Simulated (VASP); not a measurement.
A run of VASP 6.6.1 is set up as follows.

The input INCAR:

```
PREC = Accurate
ENCUT = 500
EDIFF = 1E-6
ISMEAR = -1
SIGMA = 0.05
LREAL = False
LASPH = True
NELM = 120
ALGO = Normal
ISIF = 2
LWAVE = False
LCHARG = False
GGA = PE
NBANDS = 14
GGA_COMPAT = False
```

KPOINTS

```
regular mesh
0
Gamma
  16 16 16
```

The input POSCAR:

```
Rh
1.0
   -1.5352276118      1.5352276118      1.5352276118
    1.5352276118     -1.5352276118      1.5352276118
    1.5352276118      1.5352276118     -1.5352276118
Rh
1
Direct
    0.0000000000      0.0000000000      0.0000000000
```

Potentials or basis: VASP PAW PBE potentials, release 64 (Rh_pv).

Run with:

```bash
$ cat potpaw_PBE.64/Rh_pv/POTCAR > POTCAR
$ mpirun -np 1 vasp_std > vasp.out
```

**Question.** Estimate the pressure.

**Answer.** 0.1 GPa.

**Question.** What does it give for the band gap on the k mesh?

**Answer.** Zero (an odd number of electrons rules out a gap without spin polarisation).

Cost: the PBE single point behind this took 18 s of wall time on one MPI rank of Intel Xeon 8481C. The host was shared with other jobs, which can slow a run.
